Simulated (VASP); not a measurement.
# Ga2Te2Pd (P4mm) in VASP: further runs

The runs below take Ga2Te2Pd through single point, relaxation of cell and atoms, with PBE.

All numbers are computed with VASP 6.6.1; they aren't measurements. Logs are shortened: lines on timing, memory, paths and dates and some standing lists are left out, and cuts for length are marked.

### Step 1. The cell of the first run

The structure is tetragonal, space group P4mm (No. 99). Conventional cell: a = 5.363 Å, b = 5.363 Å, c = 5.129 Å, α = 90.00°, β = 90.00°, γ = 90.00°. Within 3.3 Å of Ga (site symmetry 4mm) lie 2 Ga at 2.53 to 2.60 Å and 4 Te at 2.96 Å. Ga (site symmetry 4mm) has 2 Ga at 2.53 to 2.60 Å and 4 Te at 3.00 Å within 3.3 Å. Within 3.6 Å of Te (site symmetry 2mm) lie 2 Pd at 2.70 Å and 4 Ga at 2.96 to 3.00 Å. Pd (site symmetry 4mm) has 4 Te at 2.70 Å within 3.6 Å.

The cell was generated, and may not be a known phase.

### Step 2. Single point, PBE

INCAR

```
SYSTEM = Ga2Te2Pd
PREC     = Accurate       ! precision mode
ENCUT    = 500            ! plane-wave cutoff, eV
EDIFF    = 1E-6           ! SCF threshold, eV
ISMEAR   = 0              ! smearing method
SIGMA    = 0.2            ! smearing width, eV
LREAL    = .FALSE.        ! projectors in reciprocal space
LASPH    = .TRUE.         ! aspherical terms in the spheres
NELM     = 120            ! most SCF steps
ALGO     = Normal         ! electronic algorithm
ISIF     = 2              ! what is computed and relaxed
LWAVE    = .FALSE.        ! write WAVECAR
LCHARG   = .TRUE.         ! write CHGCAR
GGA      = PE             ! functional
LELF     = .TRUE.         ! ELF
LVHAR    = .TRUE.       
NBANDS   = 32             ! bands
GGA_COMPAT= .FALSE.
```

KPOINTS

```
Automatic mesh
0
G
  4 4 3
  0 0 0
```

POSCAR

```
Ga2Te2Pd
1.0
    5.3625094265      0.0000000000      0.0000000000
    0.0000000000      5.3625094265      0.0000000000
    0.0000000000      0.0000000000      5.1293353384
Ga Te Pd
2 2 1
Direct
    0.0000000000      0.0000000000      0.1820243896
    0.0000000000      0.0000000000      0.6757694052
    0.5000000000      0.0000000000     -0.0609760918
    0.0000000000      0.5000000000     -0.0609760918
    0.5000000000      0.5000000000      0.8731794087
```

Potentials or basis: VASP PAW PBE potentials, release 64 (Ga_d, Te, Pd).

Command:

```bash
$ cat potpaw_PBE.64/Ga_d/POTCAR potpaw_PBE.64/Te/POTCAR potpaw_PBE.64/Pd/POTCAR > POTCAR
$ mpirun -np 1 vasp_std > vasp.out
```

OUTCAR:

```text
SYSTEM = Ga2Te2Pd
   PREC = Accurate
   ENCUT = 500
   EDIFF = 1E-6
   ISMEAR = 0
   LREAL = .FALSE.
   LASPH = .TRUE.
   NELM = 120
   ISIF = 2
   GGA = PE

 ion  position               nearest neighbor table
   1  0.000  0.000  0.182-   2 2.53   2 2.60   4 2.96   3 2.96   4 2.96   3 2.96
   2  0.000  0.000  0.676-   1 2.53   1 2.60   3 3.00   4 3.00   4 3.00   3 3.00
   3  0.500  0.000  0.939-   5 2.70   5 2.70   1 2.96   1 2.96   2 3.00   2 3.00
   4  0.000  0.500  0.939-   5 2.70   5 2.70   1 2.96   1 2.96   2 3.00   2 3.00
   5  0.500  0.500  0.873-   3 2.70   4 2.70   3 2.70   4 2.70

  LATTYP: Found a simple tetragonal cell.
 ALAT       =     5.3625094265
 C/A-ratio  =     0.9565177290

  Lattice vectors:

 A1 = (   5.3625094265,   0.0000000000,   0.0000000000)
 A2 = (   0.0000000000,   5.3625094265,   0.0000000000)
 A3 = (   0.0000000000,   0.0000000000,   5.1293353384)

Analysis of symmetry for initial positions (statically):
=====================================================================
 Subroutine PRICEL returns:
 Original cell was already a primitive cell.

 Routine SETGRP: Setting up the symmetry group for a
 simple tetragonal supercell.

 Subroutine GETGRP returns: Found  8 space group operations
 (whereof  8 operations were pure point group operations)
 out of a pool of 16 trial point group operations.

The static configuration has the point symmetry C_4v.

Analysis of symmetry for dynamics (positions and initial velocities):
=====================================================================
 Subroutine PRICEL returns:
 Original cell was already a primitive cell.

 Routine SETGRP: Setting up the symmetry group for a
 simple tetragonal supercell.

 Subroutine GETGRP returns: Found  8 space group operations
 (whereof  8 operations were pure point group operations)
 out of a pool of 16 trial point group operations.

The dynamic configuration has the point symmetry C_4v.

 Subroutine INISYM returns: Found  8 space group operations
 (whereof  8 operations are pure point group operations),
 and found     1 'primitive' translations

----------------------------------------------------------------------------------------

                                     Primitive cell

  volume of cell :     147.5018

  direct lattice vectors                    reciprocal lattice vectors
     5.362509426  0.000000000  0.000000000     0.186479859  0.000000000  0.000000000
     0.000000000  5.362509426  0.000000000     0.000000000  0.186479859  0.000000000
     0.000000000  0.000000000  5.129335338     0.000000000  0.000000000  0.194957033

  length of vectors
     5.362509426  5.362509426  5.129335338     0.186479859  0.186479859  0.194957033

  position of ions in fractional coordinates (direct lattice)
     0.000000000  0.000000000  0.182024390
     0.000000000  0.000000000  0.675769405
     0.500000000  0.000000000  0.939023908
     0.000000000  0.500000000  0.939023908
     0.500000000  0.500000000  0.873179409

  ion indices of the primitive-cell ions
   primitive index   ion index
                 1           1
                 2           2
                 3           3
                 4           4
                 5           5

----------------------------------------------------------------------------------------

 KPOINTS: Automatic mesh

Automatic generation of k-mesh.
 Grid dimensions read from file:
 generate k-points for:    4    4    3

 Generating k-lattice:

  Cartesian coordinates                     Fractional coordinates (reciprocal lattice)
     0.046619965  0.000000000  0.000000000     0.250000000  0.000000000  0.000000000
     0.000000000  0.046619965  0.000000000     0.000000000  0.250000000  0.000000000
     0.000000000  0.000000000  0.064985678     0.000000000  0.000000000  0.333333333

  Length of vectors
     0.046619965  0.046619965  0.064985678

  Shift w.r.t. Gamma in fractional coordinates (k-lattice)
     0.000000000  0.000000000  0.000000000

 Subroutine IBZKPT returns following result:
 ===========================================

 Found     12 irreducible k-points:

 Following reciprocal coordinates:
            Coordinates               Weight
  0.000000  0.000000  0.000000      1.000000
  0.250000  0.000000  0.000000      4.000000
  0.500000  0.000000  0.000000      2.000000
  0.250000  0.250000  0.000000      4.000000
  0.500000  0.250000  0.000000      4.000000
  0.500000  0.500000  0.000000      1.000000
  0.000000  0.000000  0.333333      2.000000
  0.250000  0.000000  0.333333      8.000000
  0.500000  0.000000  0.333333      4.000000
  0.250000  0.250000  0.333333      8.000000
  0.500000  0.250000  0.333333      8.000000
  0.500000  0.500000  0.333333      2.000000
   k-points           NKPTS =     12   k-points in BZ     NKDIM =     12   number of bands    NBANDS=     32
   number of dos      NEDOS =    301   number of ions     NIONS =      5
   total plane-waves  NPLWV =  64000
   dimension x,y,z NGX =    40 NGY =   40 NGZ =   40
   dimension x,y,z NGXF=    80 NGYF=   80 NGZF=   80
   ions per type =               2   2   1
   NGX,Y,Z   is equivalent  to a cutoff of  12.40, 12.40, 12.96 a.u.
   NGXF,Y,Z  is equivalent  to a cutoff of  24.80, 24.80, 25.93 a.u.
 SYSTEM =  Ga2Te2Pd
   PREC   = accura    normal or accurate (medium, high low for compatibility)
   ISTART =      0    job   : 0-new  1-cont  2-samecut
   ICHARG =      2    charge: 1-file 2-atom 10-const
   ISPIN  =      1    spin polarized calculation?
   LNONCOLLINEAR =      F non collinear calculations
   LSORBIT =      F    spin-orbit coupling
   LASPH  =      T    aspherical Exc in radial PAW
   ENCUT  =  500.0 eV  36.75 Ry    6.06 a.u.   9.78  9.78  9.35*2*pi/ulx,y,z
   NELM   =    120;   NELMIN=  2; NELMDL= -5     # of ELM steps
   EDIFF  = 0.1E-05   stopping-criterion for ELM
   LREAL  =      F    real-space projection
   EDIFFG = 0.1E-04   stopping-criterion for IOM
   NSW    =      0    number of steps for IOM
   IBRION =     -1    ionic relax: 0-MD 1-quasi-New 2-CG
   NFREE  =      0    steps in history (QN), initial steepest desc. (CG)
   ISIF   =      2    stress and relaxation
   ISYM   =      2    0-nonsym 1-usesym 2-fastsym
   POTIM  = 0.5000    time-step for ionic-motion
   TEBEG  =    0.0;   TEEND  =   0.0 temperature during run
   PSTRESS=    0.0 pullay stress
   NELECT =      48.0000    total number of electrons
   NUPDOWN=      -1.0000    fix difference up-down
   EMIN   =  10.00;   EMAX   =-10.00  energy-range for DOS
   EFERMI =   0.00;   METHOD = LEGACY
   ISMEAR =     0;   SIGMA  =   0.20  broadening in eV -4-tet -1-fermi 0-gaus
   EFERMI_NEDOS =   21; number of points for ismear=-14 and -15
   IALGO  =     38    algorithm
   IMIX   =      4    mixing-type and parameters
     AMIX     =   0.40;   BMIX     =  1.00
     AMIX_MAG =   1.60;   BMIX_MAG =  1.00
  volume/ion in A,a.u.               =      29.50       199.08
  Fermi-wavevector in a.u.,A,eV,Ry     =   1.126046  2.127919 17.251912  1.267980
  Thomas-Fermi vector in A             =   2.262726
   LORBIT       =      0    0 simple, 1 ext, 2 COOP (PROOUT), +10 PAW based schemes
   GGA     = PE    functional components
   LHFCALC =     F    Hartree Fock is set to
   AEXX    =    0.0000 exact exchange contribution
   IVDW    =     0    specifies the selected vdW correction
   LEPSILON=     F    determine dielectric tensor
   LRPA    =     F    only Hartree local field effects (RPA)
 non-spin polarized calculation
 Gauss-broadening in eV      SIGMA  =   0.20
  energy-cutoff  :      500.00
  volume of cell :      147.50
 maximum number of plane-waves:      3775
 NGX is ok and might be reduce to    40

 number of electron      48.0000015 magnetization

 Free energy of the ion-electron system (eV)
  ---------------------------------------------------
  ext. energy  EPLUGINS =         0.00000000
  ---------------------------------------------------
  free energy    TOTEN  =       -17.78134089 eV

  energy without entropy =      -17.72930512  energy(sigma->0) =      -17.75532300

 E-fermi :   3.9814     XC(G=0):  -8.8994

 val. band max:        3.9529554528   @ k =   0.5000   0.2500   0.0000
 cond. band min:       4.0782753126   @ k =   0.2500   0.2500   0.0000
 fundamental gap:      0.1253198598
 Fermi energy:         3.9813903142

 k-point     1 :       0.0000    0.0000    0.0000
  band No.  band energies     occupation
      1     -11.1617      2.00000
      2     -10.9595      2.00000
      3     -10.9595      2.00000
      4     -10.9062      2.00000
      5     -10.8650      2.00000
      6     -10.8137      2.00000
[... 24 lines left out ...]
     31       8.4126      0.00000
     32       9.3860      0.00000

 k-point     2 :       0.2500    0.0000    0.0000
  band No.  band energies     occupation
      1     -11.1617      2.00000
      2     -10.9658      2.00000
      3     -10.9594      2.00000
      4     -10.9007      2.00000
      5     -10.8654      2.00000
      6     -10.8116      2.00000
[... 24 lines left out ...]
     31       9.0762      0.00000
     32       9.8403      0.00000

 k-point     3 :       0.5000    0.0000    0.0000
  band No.  band energies     occupation
      1     -11.1617      2.00000
      2     -10.9712      2.00000
      3     -10.9592      2.00000
      4     -10.8962      2.00000
      5     -10.8659      2.00000
      6     -10.8095      2.00000
[... 24 lines left out ...]
     31       9.9478      0.00000
     32      10.0814      0.00000

 k-point     4 :       0.2500    0.2500    0.0000
  band No.  band energies     occupation
      1     -11.1617      2.00000
      2     -10.9654      2.00000
      3     -10.9654      2.00000
      4     -10.8950      2.00000
      5     -10.8660      2.00000
      6     -10.8093      2.00000
[... 234 lines left out ...]
     31       9.5360      0.00000
     32       9.8266      0.00000

 k-point    11 :       0.5000    0.2500    0.3333
  band No.  band energies     occupation
      1     -11.0016      2.00000
      2     -10.9001      2.00000
      3     -10.8963      2.00000
      4     -10.8817      2.00000
      5     -10.8618      2.00000
      6     -10.8142      2.00000
[... 24 lines left out ...]
     31       9.6233      0.00000
     32      10.4749      0.00000

 k-point    12 :       0.5000    0.5000    0.3333
  band No.  band energies     occupation
      1     -11.0014      2.00000
      2     -10.8995      2.00000
      3     -10.8995      2.00000
      4     -10.8788      2.00000
      5     -10.8623      2.00000
      6     -10.8109      2.00000
[... 24 lines left out ...]
     31       8.9673      0.00000
     32      10.6469      0.00000

------------------------ aborting loop because EDIFF is reached ----------------------------------------

  FORCE on cell =-STRESS in cart. coord.  units (eV):
  Direction    XX          YY          ZZ          XY          YZ          ZX
  --------------------------------------------------------------------------------------
  -------------------------------------------------------------------------------------
  Total        0.2388961      0.2388961     -0.0135740      0.0000000      0.0000000      0.0000000
  in kB        2.5949103      2.5949103     -0.1474422      0.0000000      0.0000000      0.0000000
  external PRESSURE =       1.6807928 kB  Pullay stress =       0.0000000 kB

 VOLUME and BASIS-vectors are now :
 -----------------------------------------------------------------------------
  energy-cutoff  :      500.00
  volume of cell :      147.50
      direct lattice vectors                 reciprocal lattice vectors
     5.362509426  0.000000000  0.000000000     0.186479859  0.000000000  0.000000000
     0.000000000  5.362509426  0.000000000     0.000000000  0.186479859  0.000000000
     0.000000000  0.000000000  5.129335338     0.000000000  0.000000000  0.194957033

 POSITION                                       TOTAL-FORCE (eV/Angst)
 -----------------------------------------------------------------------------------
      0.00000      0.00000      0.93366        -0.000000      0.000000     -0.041011
      0.00000      0.00000      3.46625        -0.000000      0.000000      0.018422
      2.68125      0.00000      4.81657        -0.000000      0.000000      0.007966
      0.00000      2.68125      4.81657         0.000000      0.000000      0.007966
      2.68125      2.68125      4.47883        -0.000000      0.000000      0.006657
 -----------------------------------------------------------------------------------
    total drift:                               -0.000000      0.000000      0.000421

  FREE ENERGIE OF THE ION-ELECTRON SYSTEM (eV)
  ---------------------------------------------------
  free  energy   TOTEN  =       -17.7813408864 eV

  energy  without entropy=      -17.7293051179  energy(sigma->0) =      -17.75532300
```

It took 36 s on 1 thread of Intel Xeon 8481C, shared host; peak memory 0.27 GiB.

Results:

```yaml
Free_energy: -17.7813 eV
Pressure: 0.2 GPa
Largest_force: 0.041 eV/Å
Band_gap_on_the_k_mesh: zero (bands 24 and 25 overlap by 2.60 eV)
```

Forces in eV/Å, atoms in the order of the input:
```
Ga   0.000  0.000 -0.041
Ga   0.000  0.000  0.018
Te   0.000  0.000  0.008
Te   0.000  0.000  0.008
Pd   0.000  0.000  0.007
```

Stress tensor (GPa, compression positive):
```
 0.26  0.00  0.00
 0.00  0.26  0.00
 0.00  0.00 -0.01
```

Caveat: the k points lie up to 0.41 Å⁻¹ apart, too coarse for converged energies and pressures of a metal; spin-orbit coupling is left out, which moves the levels of the heavy elements.

### Step 3. Single point, PBE, collinear spin

INCAR

```
PREC     = Accurate       # precision mode
ENCUT    = 500            # plane-wave cutoff, eV
EDIFF    = 1E-6           # SCF threshold, eV
ISMEAR   = 0              # smearing method
SIGMA    = 0.1            # smearing width, eV
LREAL    = F              # projectors in reciprocal space
LASPH    = T              # aspherical terms in the spheres
NELM     = 200            # most SCF steps
ALGO     = Normal         # electronic algorithm
ISIF     = 2              # what is computed and relaxed
LWAVE    = F              # write WAVECAR
LCHARG   = T              # write CHGCAR
ISPIN    = 2              # spin polarisation
MAGMOM   = 0 0 0 0 1      # initial moments
LORBIT   = 11             # projections on sites
LMAXMIX  = 4              # l up to which the mixer works
GGA      = PE             # functional
LELF     = T              # ELF
LVHAR    = T            
NBANDS   = 36             # bands
GGA_COMPAT= F
```

KPOINTS

```
regular mesh
0
Gamma
  4 4 4
```

POSCAR, as its differences from that of step 2:

```diff
@@ -10,4 +10,4 @@
     0.0000000000      0.0000000000      0.6757694052
-    0.5000000000      0.0000000000     -0.0609760918
-    0.0000000000      0.5000000000     -0.0609760918
+    0.5000000000      0.0000000000      0.9390239082
+    0.0000000000      0.5000000000      0.9390239082
     0.5000000000      0.5000000000      0.8731794087
```

Potentials or basis: VASP PAW PBE potentials, release 64 (Ga_d, Te, Pd).

Command:

```bash
$ cat potpaw_PBE.64/Ga_d/POTCAR potpaw_PBE.64/Te/POTCAR potpaw_PBE.64/Pd/POTCAR > POTCAR
$ mpirun -np 1 vasp_std > vasp.out
```

Run time: 5.8 min. Hardware: 1 thread of Oxide Virtual Turin-like, shared host; peak memory 0.33 GiB.

The run converged. Its results:

- Free energy: -17.7143 eV
- Pressure: 0.1 GPa
- Largest force: 0.027 eV/Å
- Band gap on the k mesh: zero (filled and empty bands overlap)
- Net moment: 0.00 μB per cell
- Valence electrons inside the program's atomic spheres: Ga 11.53, 11.51; Te 3.35; Pd 9.40

Forces in eV/Å, atoms in the order of the input:
```
Ga   0.000  0.000 -0.027
Ga   0.000  0.000  0.000
Te   0.000  0.000  0.014
Te   0.000  0.000  0.014
Pd   0.000  0.000 -0.001
```

Stress tensor (GPa, compression positive):
```
 0.29  0.00  0.00
 0.00  0.29  0.00
 0.00  0.00 -0.27
```

Levels at points of the mesh, in eV from the Fermi level:
Spin up:
| k point | band 20 | band 21 | band 22 | band 23 | band 24 | band 25 | band 26 | band 27 | band 28 | band 29 |
| --- | --- | --- | --- | --- | --- | --- | --- | --- | --- | --- |
| (0.00, 0.00, 0.00) | -1.81 | -1.61 | -1.30 | -0.73 | -0.73 | -0.41 | 1.64 | 2.61 | 3.36 | 3.36 |
| (0.50, 0.00, 0.00) | -1.42 | -1.34 | -1.33 | -1.23 | -0.34 | 1.06 | 1.52 | 1.58 | 3.39 | 4.22 |
| (0.50, 0.50, 0.00) | -1.59 | -1.25 | -0.61 | -0.61 | -0.08 | 1.34 | 1.34 | 3.39 | 3.43 | 4.14 |
| (0.00, 0.00, 0.50) | -1.86 | -1.54 | -0.83 | -0.72 | -0.67 | -0.67 | 1.19 | 1.19 | 2.91 | 4.54 |
| (0.50, 0.00, 0.50) | -1.32 | -1.31 | -1.25 | -0.19 | -0.16 | 1.13 | 1.20 | 3.26 | 3.85 | 4.82 |
| (0.50, 0.50, 0.50) | -1.01 | -0.93 | -0.93 | -0.03 | 2.26 | 2.83 | 3.04 | 3.04 | 3.46 | 4.53 |
Spin down:
```
           k point  band 20  band 21  band 22  band 23  band 24  band 25  band 26  band 27  band 28  band 29
(0.00, 0.00, 0.00)    -1.81    -1.61    -1.30    -0.73    -0.73    -0.41     1.64     2.61     3.36     3.36
(0.50, 0.00, 0.00)    -1.42    -1.34    -1.33    -1.23    -0.34     1.06     1.52     1.58     3.39     4.22
(0.50, 0.50, 0.00)    -1.59    -1.25    -0.61    -0.61    -0.08     1.34     1.34     3.39     3.43     4.14
(0.00, 0.00, 0.50)    -1.86    -1.54    -0.83    -0.72    -0.67    -0.67     1.19     1.19     2.91     4.54
(0.50, 0.00, 0.50)    -1.32    -1.31    -1.25    -0.19    -0.16     1.13     1.20     3.26     3.85     4.82
(0.50, 0.50, 0.50)    -1.01    -0.93    -0.93    -0.03     2.26     2.83     3.04     3.04     3.46     4.53
```

Caveat: spin-orbit coupling is left out, which moves the levels of the heavy elements.

[end of part 1 of 2]

The gap in the log of VASP goes by the Fermi energy; the results here count the filled bands.